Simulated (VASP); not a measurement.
# SnSe (Fm-3m) in VASP: a series of runs

SnSe is run at these levels: HSE06, PBE0; tasks: single point.

All numbers are computed with VASP 6.6.1; they aren't measurements. Logs are shortened: lines on timing, memory, paths and dates and some standing lists are left out, and cuts for length are marked.

### 1 The cell of the first run

The structure is cubic, space group Fm-3m (No. 225). Conventional cell: a = 5.970 Å, b = 5.970 Å, c = 5.970 Å, α = 90.00°, β = 90.00°, γ = 90.00°. Sn (site symmetry m-3m) has 6 Se at 2.98 Å within 3.9 Å. Within 3.9 Å of Se (site symmetry m-3m) lie 6 Sn at 2.98 Å.

### 2 Single point, HSE06

Contents of POSCAR:

```
SnSe
1.0
    0.0000000000      2.9848894932      2.9848894932
    2.9848894932      0.0000000000      2.9848894932
    2.9848894932      2.9848894932      0.0000000000
Sn Se
1 1
Direct
    0.0000000000      0.0000000000      0.0000000000
    0.5000000000      0.5000000000      0.5000000000
```

Contents of INCAR.step1:

```
SYSTEM = SnSe
ALGO     = Normal         ! electronic algorithm
EDIFF    = 1E-5           ! SCF threshold, eV
ENCUT    = 520            ! plane-wave cutoff, eV
GGA      = PE             ! functional
ISIF     = 2              ! what is computed and relaxed
ISMEAR   = 0              ! smearing method
KPAR     = 2            
LASPH    = .True.         ! aspherical terms in the spheres
LREAL    = .False.        ! projectors in reciprocal space
LWAVE    = .True.         ! write WAVECAR
NBANDS   = 17             ! bands
NELM     = 80             ! most SCF steps
PREC     = Accurate       ! precision mode
SIGMA    = 0.01           ! smearing width, eV
```

Contents of INCAR.step2:

```
SYSTEM = SnSe
ALGO     = Normal         ! electronic algorithm
EDIFF    = 1E-7           ! SCF threshold, eV
ENCUT    = 520            ! plane-wave cutoff, eV
GGA      = PE             ! functional
HFSCREEN = 0.2079         ! screening, 1/A
ISIF     = 2              ! what is computed and relaxed
ISMEAR   = 0              ! smearing method
ISTART   = 1            
KPAR     = 2            
LASPH    = .True.         ! aspherical terms in the spheres
LCHARG   = .True.         ! write CHGCAR
LHFCALC  = .True.         ! exact exchange
LREAL    = .False.        ! projectors in reciprocal space
LVHAR    = .True.       
LWAVE    = .False.        ! write WAVECAR
NBANDS   = 17             ! bands
NELM     = 80             ! most SCF steps
PREC     = Accurate       ! precision mode
PRECFOCK = Normal       
SIGMA    = 0.01           ! smearing width, eV
```

Contents of KPOINTS:

```
k-points
0
Gamma
  6 6 6
  0 0 0
```

Potentials or basis: VASP PAW PBE potentials, release 64 (Sn_d, Se).

On the command line:

```
$ cat potpaw_PBE.64/Sn_d/POTCAR potpaw_PBE.64/Se/POTCAR > POTCAR
$ cp INCAR.step1 INCAR
$ mpirun -np 2 vasp_std > vasp.out
$ cp INCAR.step2 INCAR
$ mpirun -np 2 vasp_std > vasp.out
```

OUTCAR:

```text
SYSTEM = SnSe
   EDIFF = 1E-7
   ENCUT = 520
   GGA = PE
   HFSCREEN = 0.2079
   ISIF = 2
   ISMEAR = 0
   ISTART = 1
   LASPH = .True.
   LHFCALC = .True.
   LREAL = .False.
   NELM = 80
   PREC = Accurate
   PRECFOCK = Normal

 ion  position               nearest neighbor table
   1  0.000  0.000  0.000-   2 2.98   2 2.98   2 2.98   2 2.98   2 2.98   2 2.98
   2  0.500  0.500  0.500-   1 2.98   1 2.98   1 2.98   1 2.98   1 2.98   1 2.98

  LATTYP: Found a face centered cubic cell.
 ALAT       =     5.9697789864

  Lattice vectors:

 A1 = (   0.0000000000,   2.9848894932,   2.9848894932)
 A2 = (   2.9848894932,   0.0000000000,   2.9848894932)
 A3 = (   2.9848894932,   2.9848894932,   0.0000000000)

Analysis of symmetry for initial positions (statically):
=====================================================================
 Subroutine PRICEL returns:
 Original cell was already a primitive cell.

 Routine SETGRP: Setting up the symmetry group for a
 face centered cubic supercell.

 Subroutine GETGRP returns: Found 48 space group operations
 (whereof 48 operations were pure point group operations)
 out of a pool of 48 trial point group operations.

The static configuration has the point symmetry O_h .

Analysis of symmetry for dynamics (positions and initial velocities):
=====================================================================
 Subroutine PRICEL returns:
 Original cell was already a primitive cell.

 Routine SETGRP: Setting up the symmetry group for a
 face centered cubic supercell.

 Subroutine GETGRP returns: Found 48 space group operations
 (whereof 48 operations were pure point group operations)
 out of a pool of 48 trial point group operations.

The dynamic configuration has the point symmetry O_h .

 Subroutine INISYM returns: Found 48 space group operations
 (whereof 48 operations are pure point group operations),
 and found     1 'primitive' translations

----------------------------------------------------------------------------------------

                                     Primitive cell

  volume of cell :      53.1881

  direct lattice vectors                    reciprocal lattice vectors
     0.000000000  2.984889493  2.984889493    -0.167510389  0.167510389  0.167510389
     2.984889493  0.000000000  2.984889493     0.167510389 -0.167510389  0.167510389
     2.984889493  2.984889493  0.000000000     0.167510389  0.167510389 -0.167510389

  length of vectors
     4.221271203  4.221271203  4.221271203     0.290136504  0.290136504  0.290136504

  position of ions in fractional coordinates (direct lattice)
     0.000000000  0.000000000  0.000000000
     0.500000000  0.500000000  0.500000000

  ion indices of the primitive-cell ions
   primitive index   ion index
                 1           1
                 2           2

----------------------------------------------------------------------------------------

 KPOINTS: k-points

Automatic generation of k-mesh.
 Grid dimensions read from file:
 generate k-points for:    6    6    6

 Generating k-lattice:

  Cartesian coordinates                     Fractional coordinates (reciprocal lattice)
    -0.027918398  0.027918398  0.027918398     0.166666667  0.000000000  0.000000000
     0.027918398 -0.027918398  0.027918398     0.000000000  0.166666667  0.000000000
     0.027918398  0.027918398 -0.027918398     0.000000000  0.000000000  0.166666667

  Length of vectors
     0.048356084  0.048356084  0.048356084

  Shift w.r.t. Gamma in fractional coordinates (k-lattice)
     0.000000000  0.000000000  0.000000000

 Subroutine IBZKPT returns following result:
 ===========================================

 Found     16 irreducible k-points:

 Following reciprocal coordinates:
            Coordinates               Weight
  0.000000  0.000000  0.000000      1.000000
  0.166667  0.000000  0.000000      8.000000
  0.333333  0.000000  0.000000      8.000000
  0.500000  0.000000  0.000000      4.000000
  0.166667  0.166667  0.000000      6.000000
  0.333333  0.166667  0.000000     24.000000
[... 8 lines left out ...]
 -0.333333  0.333333  0.166667     24.000000
 -0.333333  0.500000  0.166667     12.000000
   k-points           NKPTS =     16   k-points in BZ     NKDIM =    216   number of bands    NBANDS=     17
   number of dos      NEDOS =    301   number of ions     NIONS =      2
   total plane-waves  NPLWV =  32768
   dimension x,y,z NGX =    32 NGY =   32 NGZ =   32
   dimension x,y,z NGXF=    64 NGYF=   64 NGZF=   64
   ions per type =               1   1
   NGX,Y,Z   is equivalent  to a cutoff of  12.60, 12.60, 12.60 a.u.
   NGXF,Y,Z  is equivalent  to a cutoff of  25.21, 25.21, 25.21 a.u.
 SYSTEM =  SnSe
   PREC   = accura    normal or accurate (medium, high low for compatibility)
   ISTART =      1    job   : 0-new  1-cont  2-samecut
   ICHARG =      0    charge: 1-file 2-atom 10-const
   ISPIN  =      1    spin polarized calculation?
   LNONCOLLINEAR =      F non collinear calculations
   LSORBIT =      F    spin-orbit coupling
   LASPH  =      T    aspherical Exc in radial PAW
   ENCUT  =  520.0 eV  38.22 Ry    6.18 a.u.   7.85  7.85  7.85*2*pi/ulx,y,z
   NELM   =     80;   NELMIN=  2; NELMDL=  0     # of ELM steps
   EDIFF  = 0.1E-06   stopping-criterion for ELM
   LREAL  =      F    real-space projection
   EDIFFG = 0.1E-05   stopping-criterion for IOM
   NSW    =      0    number of steps for IOM
   IBRION =     -1    ionic relax: 0-MD 1-quasi-New 2-CG
   NFREE  =      0    steps in history (QN), initial steepest desc. (CG)
   ISIF   =      2    stress and relaxation
   ISYM   =      3    0-nonsym 1-usesym 2-fastsym
   POTIM  = 0.5000    time-step for ionic-motion
   TEBEG  =    0.0;   TEEND  =   0.0 temperature during run
   PSTRESS=    0.0 pullay stress
   NELECT =      20.0000    total number of electrons
   NUPDOWN=      -1.0000    fix difference up-down
   EMIN   =  10.00;   EMAX   =-10.00  energy-range for DOS
   EFERMI =   0.00;   METHOD = LEGACY
   ISMEAR =     0;   SIGMA  =   0.01  broadening in eV -4-tet -1-fermi 0-gaus
   EFERMI_NEDOS =   21; number of points for ismear=-14 and -15
   IALGO  =     38    algorithm
   IMIX   =      1    mixing-type and parameters
     AMIX     =   0.40;   BMIX     =  1.00
     AMIX_MAG =   1.60;   BMIX_MAG =  1.00
  volume/ion in A,a.u.               =      26.59       179.47
  Fermi-wavevector in a.u.,A,eV,Ry     =   1.181626  2.232949 18.996987  1.396239
  Thomas-Fermi vector in A             =   2.317895
   LORBIT       =      0    0 simple, 1 ext, 2 COOP (PROOUT), +10 PAW based schemes
   GGA     = PE    functional components
   LHFCALC =     T    Hartree Fock is set to
   PRECFOCK=normal    Normal, Fast or Accurate (Low or Medium for compatibility)
   ENCUT4O =  -1.0   cutoff for four orbital integrals eV
   NKREDX  =     1    reduce k-point grid by
   NKREDY  =     1    reduce k-point grid by
   NKREDZ  =     1    reduce k-point grid by
   AEXX    =    0.2500 exact exchange contribution
   HFSCREEN=    0.2079 screening length (either q_TF or 0.3 A-1)
   HFSCREENC=   0.2079 screening length for correlation (either q_TF or 0.3 A-1)
   ENCUTFOCK=  -1.0 apply spherical cutoff to Coloumb kernel
   IVDW    =     0    specifies the selected vdW correction
   LEPSILON=     F    determine dielectric tensor
   LRPA    =     F    only Hartree local field effects (RPA)
 non-spin polarized calculation
 Gauss-broadening in eV      SIGMA  =   0.01
  energy-cutoff  :      520.00
  volume of cell :       53.19
 maximum number of plane-waves:      1459
  NGX = 24; NGY = 24; NGZ = 24

 number of electron      20.0000008 magnetization

 Free energy of the ion-electron system (eV)
  ---------------------------------------------------
  ext. energy  EPLUGINS =         0.00000000
  ---------------------------------------------------
  free energy    TOTEN  =        -9.77098388 eV

  energy without entropy =       -9.77098388  energy(sigma->0) =       -9.77098388

 E-fermi :   6.0108     XC(G=0):  -8.0882

 val. band max:        5.9415242665   @ k =   0.5000   0.0000   0.0000
 cond. band min:       6.4627807175   @ k =   0.5000   0.0000   0.0000
 fundamental gap:      0.5212564510
 Fermi energy:         6.0107832594

 k-point     1 :       0.0000    0.0000    0.0000
  band No.  band energies     occupation
      1     -18.2142      2.00000
      2     -18.2142      2.00000
      3     -18.2074      2.00000
      4     -18.2074      2.00000
      5     -18.2074      2.00000
      6      -9.9417      2.00000
[... 9 lines left out ...]
     16      12.0579      0.00000
     17      14.4964      0.00000

 k-point     2 :       0.1667    0.0000    0.0000
  band No.  band energies     occupation
      1     -18.2163      2.00000
      2     -18.2163      2.00000
      3     -18.2068      2.00000
      4     -18.2044      2.00000
      5     -18.2044      2.00000
      6      -9.7185      2.00000
[... 9 lines left out ...]
     16      12.7475      0.00000
     17      16.4076      0.00000

 k-point     3 :       0.3333    0.0000    0.0000
  band No.  band energies     occupation
      1     -18.2215      2.00000
      2     -18.2215      2.00000
      3     -18.2057      2.00000
      4     -18.1976      2.00000
      5     -18.1976      2.00000
      6      -9.1786      2.00000
[... 9 lines left out ...]
     16      14.5095      0.00000
     17      18.6066      0.00000

 k-point     4 :       0.5000    0.0000    0.0000
  band No.  band energies     occupation
      1     -18.2241      2.00000
      2     -18.2241      2.00000
      3     -18.2052      2.00000
      4     -18.1941      2.00000
      5     -18.1941      2.00000
      6      -8.8331      2.00000
[... 9 lines left out ...]
     16      16.7368      0.00000
     17      16.7368      0.00000
[... 183 lines left out ...]
      1     -18.2336      2.00000
      2     -18.2149      2.00000
      3     -18.2072      2.00000
      4     -18.1956      2.00000
      5     -18.1932      2.00000
      6      -8.7956      2.00000
[... 9 lines left out ...]
     16      16.4999      0.00000
     17      17.0670      0.00000

 k-point    15 :      -0.3333    0.3333    0.1667
  band No.  band energies     occupation
      1     -18.2350      2.00000
      2     -18.2167      2.00000
      3     -18.2018      2.00000
      4     -18.2000      2.00000
      5     -18.1905      2.00000
      6      -8.5587      2.00000
[... 9 lines left out ...]
     16      18.0310      0.00000
     17      18.0696      0.00000

 k-point    16 :      -0.3333    0.5000    0.1667
  band No.  band energies     occupation
      1     -18.2423      2.00000
      2     -18.2117      2.00000
      3     -18.2083      2.00000
      4     -18.1949      2.00000
      5     -18.1880      2.00000
      6      -8.4669      2.00000
[... 9 lines left out ...]
     16      17.8516      0.00000
     17      19.3733      0.00000

------------------------ aborting loop because EDIFF is reached ----------------------------------------

  FORCE on cell =-STRESS in cart. coord.  units (eV):
  Direction    XX          YY          ZZ          XY          YZ          ZX
  --------------------------------------------------------------------------------------
  -------------------------------------------------------------------------------------
  Total        0.2283732      0.2283732      0.2283732     -0.0000000      0.0000000      0.0000000
  in kB        6.8792468      6.8792468      6.8792468     -0.0000000      0.0000000      0.0000000
  external PRESSURE =       6.8792468 kB  Pullay stress =       0.0000000 kB

 VOLUME and BASIS-vectors are now :
 -----------------------------------------------------------------------------
  energy-cutoff  :      520.00
  volume of cell :       53.19
      direct lattice vectors                 reciprocal lattice vectors
     0.000000000  2.984889493  2.984889493    -0.167510389  0.167510389  0.167510389
     2.984889493  0.000000000  2.984889493     0.167510389 -0.167510389  0.167510389
     2.984889493  2.984889493  0.000000000     0.167510389  0.167510389 -0.167510389

 POSITION                                       TOTAL-FORCE (eV/Angst)
 -----------------------------------------------------------------------------------
      0.00000      0.00000      0.00000        -0.000000     -0.000000      0.000000
      2.98489      2.98489      2.98489         0.000000      0.000000     -0.000000
 -----------------------------------------------------------------------------------
    total drift:                                0.000001      0.000001      0.000001

  FREE ENERGIE OF THE ION-ELECTRON SYSTEM (eV)
  ---------------------------------------------------
  free  energy   TOTEN  =        -9.7709838837 eV

  energy  without entropy=       -9.7709838837  energy(sigma->0) =       -9.77098388
```

It took 24 min on 2 MPI ranks of Intel Xeon Platinum 8375C at 2.90GHz (Ice Lake), shared host; peak memory 0.29 GiB.

Results:

* Free energy: -9.7710 eV
* Pressure: 0.7 GPa
* Band gap on the k mesh: 0.52 eV

Caveat: the PAW data sets were made with another functional, which shifts forces and pressure a little; spin-orbit coupling is left out, which moves the levels of the heavy elements. A k mesh can miss the band edges.

### 3 Single point, PBE0

POSCAR is that of step 2.

Contents of INCAR.step1:

```
SYSTEM = SnSe
  ALGO = Normal
  EDIFF = 1E-5
  ENCUT = 520
  GGA = PE
  ISIF = 2
  ISMEAR = 0
  KPAR = 2
  LASPH = .True.
  LCHARG = .False.
  LREAL = .False.
  LWAVE = .True.
  NBANDS = 17
  NELM = 100
  PREC = Accurate
  SIGMA = 0.01
```

Contents of INCAR.step2:

```
SYSTEM = SnSe
  AEXX = 0.25
  ALGO = Normal
  EDIFF = 1E-6
  ENCUT = 520
  GGA = PE
  ISIF = 2
  ISMEAR = 0
  ISTART = 1
  KPAR = 2
  LASPH = .True.
  LCHARG = .False.
  LHFCALC = .True.
  LREAL = .False.
  LWAVE = .False.
  NBANDS = 17
  NELM = 100
  PREC = Accurate
  PRECFOCK = Normal
  SIGMA = 0.01
```

KPOINTS is that of step 2.

Potentials or basis: VASP PAW PBE potentials, release 64 (Sn_d, Se).

On the command line:

```
$ cat potpaw_PBE.64/Sn_d/POTCAR potpaw_PBE.64/Se/POTCAR > POTCAR
$ cp INCAR.step1 INCAR
$ mpirun -np 2 vasp_std > vasp.out
$ cp INCAR.step2 INCAR
$ mpirun -np 2 vasp_std > vasp.out
```

Wall time 24 min (2 MPI ranks of Intel Xeon Platinum 8375C at 2.90GHz (Ice Lake), shared host); peak memory 0.2 GiB.

The run converged. Its results:

```yaml
Free_energy: -10.7582 eV
Pressure: 0.8 GPa
Band_gap_on_the_k_mesh: 0.86 eV
```

Levels at points of the mesh, in eV from the valence-band top:
```csv
k point,band 8,band 9,band 10,band 11,band 12,band 13
"(0.00, 0.00, 0.00)",-3.15,-3.15,-3.15,5.40,5.40,5.40
"(0.50, 0.00, 0.00)",-2.86,-2.86,0.00,0.86,1.79,1.79
"(0.50, 0.50, 0.00)",-6.93,-4.81,-4.81,3.54,6.58,6.58
```

Caveat: the PAW data sets were made with another functional, which shifts forces and pressure a little; spin-orbit coupling is left out, which moves the levels of the heavy elements. A k mesh can miss the band edges.

### 4 Single point, HSE06, non-collinear spin, zero start, spin-orbit coupling

POSCAR is that of step 3.

Contents of INCAR.step1:

```
PREC = Accurate ; ENCUT = 520
EDIFF = 1E-5 ; ISMEAR = -1
SIGMA = 0.02 ; LREAL = False
LASPH = True ; NELM = 150
ALGO = Normal ; ISIF = 2
LWAVE = True ; LCHARG = False
MAGMOM = 0 0 0 0 0 0 ; LORBIT = 11
LSORBIT = True ; GGA_COMPAT = False
LORBMOM = True ; GGA = PE
NBANDS = 32 ; KPAR = 2
```

Contents of INCAR.step2:

```
PREC = Accurate ; ENCUT = 520
EDIFF = 1E-7 ; ISMEAR = -1
SIGMA = 0.02 ; LREAL = False
LASPH = True ; NELM = 150
ALGO = Normal ; ISIF = 2
LWAVE = False ; LCHARG = False
MAGMOM = 0 0 0 0 0 0 ; LORBIT = 11
LSORBIT = True ; GGA_COMPAT = False
LORBMOM = True ; GGA = PE
LHFCALC = True ; HFSCREEN = 0.2079
PRECFOCK = Normal ; ISTART = 1
NBANDS = 32 ; KPAR = 2
```

Contents of KPOINTS:

```
regular mesh
0
Gamma
  4 4 4
```

On the command line:

```
$ cat potpaw_PBE.64/Sn_d/POTCAR potpaw_PBE.64/Se/POTCAR > POTCAR
$ cp INCAR.step1 INCAR
$ mpirun -np 2 vasp_ncl > vasp.out
$ cp INCAR.step2 INCAR
$ mpirun -np 2 vasp_ncl > vasp.out
```

It took 20 min on 2 MPI ranks of Intel Xeon Platinum 8375C at 2.90GHz (Ice Lake), shared host; peak memory 0.43 GiB.

The run converged. Its results:

```yaml
Free_energy: -9.8603 eV
Pressure: -0.6 GPa
Net_moment: 0.00 μB per cell
Valence_electrons_inside_the_program's_atomic_spheres: Sn 12.07; Se 3.85
```

Moments on the atoms (μB; x, y, z):
```
Sn  0.00 0.00 0.00
Se  0.00 0.00 0.00
```

Caveat: the k points lie up to 0.46 Å⁻¹ apart; the PAW data sets were made with another functional, which shifts forces and pressure a little.

### 5 Summary

| level | spin | k mesh | smearing | screening parameter | gap on the mesh (eV) | pressure (GPa) |
| --- | --- | --- | --- | --- | --- | --- |
| HSE06 | off | 6 × 6 × 6 | gaussian 0.01 eV | 0.2079 1/Å | 0.52 | 0.7 |
| PBE0 | off | 6 × 6 × 6 | gaussian 0.01 eV | - | 0.86 | 0.8 |
| HSE06 | non-collinear, zero start, SOC | 4 × 4 × 4 | fermi-dirac 0.02 eV | 0.2079 1/Å | - | -0.6 |

Alike in all rows: task single point; potentials or basis VASP PAW PBE potentials, release 64 (Sn_d, Se); cell as given; cutoff (eV) 520.

Caveats: some runs use coarse meshes; the PAW data sets were made with another functional, which shifts forces and pressure a little; spin-orbit coupling is left out, which moves the levels of the heavy elements (at least some runs).

Absolute energies hang on the potentials; compare differences alone.
